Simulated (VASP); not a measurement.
# Ge (I4_1/amd) in VASP: a series of runs

Ge is run at these levels: PBE; tasks: electric field gradients.

Everything below comes from runs of VASP 6.6.1. Logs are shortened: lines on timing, memory, paths and dates and some standing lists are left out, and cuts for length are marked.

### Step 1. The cell of the first run

The structure is tetragonal, space group I4_1/amd (No. 141). Conventional cell: a = 4.000 Å, b = 4.000 Å, c = 5.601 Å, α = 90.00°, β = 90.00°, γ = 90.00°. Within 3.2 Å of Ge (site symmetry -4m2) lie 4 Ge at 2.44 Å.

### Step 2. Electric field gradients, PBE (zz strain of -1 %)

Input file INCAR:

```
SYSTEM = Ge
PREC = Accurate
ENCUT = 410
EDIFF = 1E-8
ISMEAR = -1
SIGMA = 0.05
LREAL = .FALSE.
LASPH = .TRUE.
NELM = 120
ALGO = Normal
ISIF = 2
LWAVE = .FALSE.
LCHARG = .FALSE.
GGA = PE
LEFG = .TRUE.
NBANDS = 21
GGA_COMPAT = .FALSE.
```

Input file KPOINTS:

```
regular mesh
0
G
  10 10 10
  0 0 0
```

Input file POSCAR:

```
Ge
1.0
    0.0000000000      2.8287700000      2.8004823000
    2.8287700000      0.0000000000      2.8004823000
    2.8287700000      2.8287700000      0.0000000000
Ge
2
Direct
    0.5000000000      0.5000000000      0.5000000000
    0.7500000000      0.7500000000      0.7500000000
```

Potentials or basis: VASP PAW PBE potentials, release 64 (Ge_d).

Started as:

```sh
> cat potpaw_PBE.64/Ge_d/POTCAR > POTCAR
> mpirun -np 1 vasp_std > vasp.out
```

OUTCAR:

```text
SYSTEM = Ge
   PREC = Accurate
   ENCUT = 410
   EDIFF = 1E-8
   ISMEAR = -1
   LREAL = .FALSE.
   LASPH = .TRUE.
   NELM = 120
   ISIF = 2
   GGA = PE

 ion  position               nearest neighbor table
   1  0.500  0.500  0.500-   2 2.44   2 2.44   2 2.44   2 2.44
   2  0.750  0.750  0.750-   1 2.44   1 2.44   1 2.44   1 2.44

  LATTYP: Found a body centered tetragonal cell.
 ALAT       =     4.0004848988
 C/A-ratio  =     1.4000714267

  Lattice vectors:

 A1 = (   0.0000000000,  -2.8287700000,  -2.8004823000)
 A2 = (   0.0000000000,   2.8287700000,  -2.8004823000)
 A3 = (   2.8287700000,   0.0000000000,   2.8004823000)

Analysis of symmetry for initial positions (statically):
=====================================================================
 Subroutine PRICEL returns:
 Original cell was already a primitive cell.

 Routine SETGRP: Setting up the symmetry group for a
 body centered tetragonal supercell.

 Subroutine GETGRP returns: Found 16 space group operations
 (whereof  8 operations were pure point group operations)
 out of a pool of 16 trial point group operations.

The static configuration has the point symmetry D_2d.
 The point group associated with its full space group is D_4h.

Analysis of symmetry for dynamics (positions and initial velocities):
=====================================================================
 Subroutine PRICEL returns:
 Original cell was already a primitive cell.

 Routine SETGRP: Setting up the symmetry group for a
 body centered tetragonal supercell.

 Subroutine GETGRP returns: Found 16 space group operations
 (whereof  8 operations were pure point group operations)
 out of a pool of 16 trial point group operations.

The dynamic configuration has the point symmetry D_2d.
 The point group associated with its full space group is D_4h.

 Subroutine INISYM returns: Found 16 space group operations
 (whereof  8 operations are pure point group operations),
 and found     1 'primitive' translations

----------------------------------------------------------------------------------------

                                     Primitive cell

  volume of cell :      44.8186

  direct lattice vectors                    reciprocal lattice vectors
     0.000000000  2.828770000  2.800482300    -0.176755268  0.176755268  0.178540675
     2.828770000  0.000000000  2.800482300     0.176755268 -0.176755268  0.178540675
     2.828770000  2.828770000  0.000000000     0.176755268  0.176755268 -0.178540675

  length of vectors
     3.980532731  3.980532731  4.000484899     0.307183369  0.307183369  0.307183369

  position of ions in fractional coordinates (direct lattice)
     0.500000000  0.500000000  0.500000000
     0.750000000  0.750000000  0.750000000

  ion indices of the primitive-cell ions
   primitive index   ion index
                 1           1
                 2           2

----------------------------------------------------------------------------------------

 KPOINTS: regular mesh

Automatic generation of k-mesh.
 Grid dimensions read from file:
 generate k-points for:   10   10   10

 Generating k-lattice:

  Cartesian coordinates                     Fractional coordinates (reciprocal lattice)
    -0.017675527  0.017675527  0.017854067     0.100000000 -0.000000000  0.000000000
     0.017675527 -0.017675527  0.017854067    -0.000000000  0.100000000  0.000000000
     0.017675527  0.017675527 -0.017854067     0.000000000  0.000000000  0.100000000

  Length of vectors
     0.030718337  0.030718337  0.030718337

  Shift w.r.t. Gamma in fractional coordinates (k-lattice)
     0.000000000  0.000000000  0.000000000

 Subroutine IBZKPT returns following result:
 ===========================================

 Found    102 irreducible k-points:

 Following reciprocal coordinates:
            Coordinates               Weight
  0.000000  0.000000  0.000000      1.000000
  0.100000  0.000000  0.000000      8.000000
  0.200000  0.000000  0.000000      8.000000
  0.300000  0.000000  0.000000      8.000000
  0.400000 -0.000000  0.000000      8.000000
  0.500000 -0.000000  0.000000      4.000000
[... 16 lines left out ...]
  0.300000  0.300000  0.000000      2.000000
  0.400000  0.300000  0.000000      8.000000
 [... further k-points ...]
   k-points           NKPTS =    102   k-points in BZ     NKDIM =    102   number of bands    NBANDS=     21
   number of dos      NEDOS =    301   number of ions     NIONS =      2
   total plane-waves  NPLWV =  21952
   dimension x,y,z NGX =    28 NGY =   28 NGZ =   28
   dimension x,y,z NGXF=    56 NGYF=   56 NGZF=   56
   ions per type =               2
   NGX,Y,Z   is equivalent  to a cutoff of  11.69, 11.69, 11.64 a.u.
   NGXF,Y,Z  is equivalent  to a cutoff of  23.39, 23.39, 23.27 a.u.
 SYSTEM =  Ge
   PREC   = accura    normal or accurate (medium, high low for compatibility)
   ISTART =      0    job   : 0-new  1-cont  2-samecut
   ICHARG =      2    charge: 1-file 2-atom 10-const
   ISPIN  =      1    spin polarized calculation?
   LNONCOLLINEAR =      F non collinear calculations
   LSORBIT =      F    spin-orbit coupling
   LASPH  =      T    aspherical Exc in radial PAW
   ENCUT  =  410.0 eV  30.13 Ry    5.49 a.u.   6.57  6.57  6.60*2*pi/ulx,y,z
   NELM   =    120;   NELMIN=  2; NELMDL= -5     # of ELM steps
   EDIFF  = 0.1E-07   stopping-criterion for ELM
   LREAL  =      F    real-space projection
   EDIFFG = 0.1E-06   stopping-criterion for IOM
   NSW    =      0    number of steps for IOM
   IBRION =     -1    ionic relax: 0-MD 1-quasi-New 2-CG
   NFREE  =      0    steps in history (QN), initial steepest desc. (CG)
   ISIF   =      2    stress and relaxation
   ISYM   =      2    0-nonsym 1-usesym 2-fastsym
   POTIM  = 0.5000    time-step for ionic-motion
   TEBEG  =    0.0;   TEEND  =   0.0 temperature during run
   PSTRESS=    0.0 pullay stress
   NELECT =      28.0000    total number of electrons
   NUPDOWN=      -1.0000    fix difference up-down
   EMIN   =  10.00;   EMAX   =-10.00  energy-range for DOS
   EFERMI =   0.00;   METHOD = LEGACY
   ISMEAR =    -1;   SIGMA  =   0.05  broadening in eV -4-tet -1-fermi 0-gaus
   EFERMI_NEDOS =   21; number of points for ismear=-14 and -15
   IALGO  =     38    algorithm
   IMIX   =      4    mixing-type and parameters
     AMIX     =   0.40;   BMIX     =  1.00
     AMIX_MAG =   1.60;   BMIX_MAG =  1.00
  volume/ion in A,a.u.               =      22.41       151.23
  Fermi-wavevector in a.u.,A,eV,Ry     =   1.399506  2.644683 26.648608  1.958617
  Thomas-Fermi vector in A             =   2.522559
   LORBIT       =      0    0 simple, 1 ext, 2 COOP (PROOUT), +10 PAW based schemes
   GGA     = PE    functional components
   LHFCALC =     F    Hartree Fock is set to
   AEXX    =    0.0000 exact exchange contribution
   IVDW    =     0    specifies the selected vdW correction
   LEPSILON=     F    determine dielectric tensor
   LRPA    =     F    only Hartree local field effects (RPA)
 non-spin polarized calculation
  energy-cutoff  :      410.00
  volume of cell :       44.82
 maximum number of plane-waves:       873
 NGX is ok and might be reduce to    28

 number of electron      27.9999997 magnetization

 Free energy of the ion-electron system (eV)
  ---------------------------------------------------
  ext. energy  EPLUGINS =         0.00000000
  ---------------------------------------------------
  free energy    TOTEN  =        -8.99420035 eV

  energy without entropy =       -8.99381687  energy(sigma->0) =       -8.99400861

 E-fermi :   5.1712     XC(G=0):  -9.9731

 val. band max:        5.1431413037   @ k =   0.0000   0.0000   0.0000
 cond. band min:       5.2184958032   @ k =   0.0000   0.0000   0.0000
 fundamental gap:      0.0753544996
 Fermi energy:         5.1711524335

 k-point     1 :       0.0000    0.0000    0.0000
  band No.  band energies     occupation
      1     -19.7356      2.00000
      2     -19.7331      2.00000
      3     -19.7331      2.00000
      4     -19.6979      2.00000
      5     -19.6970      2.00000
      6     -19.4832      2.00000
[... 13 lines left out ...]
     20      14.5016      0.00000
     21      14.7002      0.00000
[... 529 lines left out ...]
 k-point    24 :       0.4000    0.3000    0.0000
  band No.  band energies     occupation
      1     -19.7670      2.00000
      2     -19.7607      2.00000
      3     -19.7163      2.00000
      4     -19.6320      2.00000
      5     -19.6095      2.00000
      6     -19.5895      2.00000
[... 13 lines left out ...]
     20      16.8626      0.00000
     21      16.8980      0.00000

 [... further k-points ...]

------------------------ aborting loop because EDIFF is reached ----------------------------------------

  FORCE on cell =-STRESS in cart. coord.  units (eV):
  Direction    XX          YY          ZZ          XY          YZ          ZX
  --------------------------------------------------------------------------------------
  -------------------------------------------------------------------------------------
  Total        1.0543440      1.0543440      1.2486634      0.0000000      0.0000000      0.0000000
  in kB       37.6907542     37.6907542     44.6372949      0.0000000      0.0000000      0.0000000
  external PRESSURE =      40.0062678 kB  Pullay stress =       0.0000000 kB

 VOLUME and BASIS-vectors are now :
 -----------------------------------------------------------------------------
  energy-cutoff  :      410.00
  volume of cell :       44.82
      direct lattice vectors                 reciprocal lattice vectors
     0.000000000  2.828770000  2.800482300    -0.176755268  0.176755268  0.178540675
     2.828770000  0.000000000  2.800482300     0.176755268 -0.176755268  0.178540675
     2.828770000  2.828770000  0.000000000     0.176755268  0.176755268 -0.178540675

 POSITION                                       TOTAL-FORCE (eV/Angst)
 -----------------------------------------------------------------------------------
      2.82877      2.82877      2.80048        -0.000000     -0.000000      0.000000
      4.24315      4.24315      4.20072         0.000000      0.000000     -0.000000
 -----------------------------------------------------------------------------------
    total drift:                                0.000000      0.000000      0.000000

  FREE ENERGIE OF THE ION-ELECTRON SYSTEM (eV)
  ---------------------------------------------------
  free  energy   TOTEN  =        -8.9942003465 eV

  energy  without entropy=       -8.9938168679  energy(sigma->0) =       -8.99400861

 Electric field gradients (V/A^2)
---------------------------------------------------------------------
 ion       V_xx      V_yy      V_zz      V_xy      V_xz      V_yz
---------------------------------------------------------------------
   1      -0.190    -0.190     0.380    -0.003    -0.003    -0.003
   2      -0.190    -0.190     0.380    -0.003    -0.003    -0.003
---------------------------------------------------------------------

 Electric field gradients after diagonalization (V/A^2)
 (convention: |V_zz| > |V_xx| > |V_yy|)
----------------------------------------------------------------------
 ion       V_xx      V_yy      V_zz     asymmetry (V_yy - V_xx)/ V_zz
----------------------------------------------------------------------
   1      -0.193    -0.187     0.380       0.015
   2      -0.193    -0.187     0.380       0.015
----------------------------------------------------------------------

           NMR quadrupolar parameters

 Cq : quadrupolar parameter    Cq=e*Q*V_zz/h
 eta: asymmetry parameters     (V_yy - V_xx)/ V_zz
 Q  : nuclear electric quadrupole moment in mb (millibarn)
----------------------------------------------------------------------
 ion       Cq(MHz)       eta       Q (mb)
----------------------------------------------------------------------
   1       0.001       0.015       1.000
   2       0.001       0.015       1.000
----------------------------------------------------------------------
```

It took 73 s on 1 thread of Intel Xeon 8259CL, shared host; peak memory 0.19 GiB.

What came out:

- Free energy: -8.9942 eV
- Pressure: 4.0 GPa
- Band gap on the k mesh: 0.08 eV
- Largest electric field gradient by atom: Ge +0.4 V/Å²

Levels at points of the mesh, in eV from the valence-band top:
| k point | band 12 | band 13 | band 14 | band 15 | band 16 | band 17 |
| --- | --- | --- | --- | --- | --- | --- |
| (0.00, 0.00, 0.00) | -0.08 | -0.08 | 0.00 | 0.08 | 2.48 | 2.52 |
| (0.50, 0.00, 0.00) | -7.70 | -1.52 | -1.43 | 0.16 | 3.67 | 3.74 |
| (0.50, 0.50, 0.00) | -8.94 | -3.21 | -3.21 | 0.64 | 0.64 | 9.56 |
| (0.50, 0.00, 0.50) | -8.99 | -3.14 | -3.14 | 0.72 | 0.72 | 9.54 |

Electric field gradients, principal values (V/Å²):
```
atom   least  middle  greatest (by size)
1 Ge  -0.187  -0.193               0.380
2 Ge  -0.187  -0.193               0.380
```

Caveat: the cell differs from its parent crystal (zz strain of -1 %); the cell stands under pressure; without QUAD_EFG the Cq values of the log hold for a quadrupole moment of 1 mb, not for the nuclei.

(Continued in part 2 of 2.)
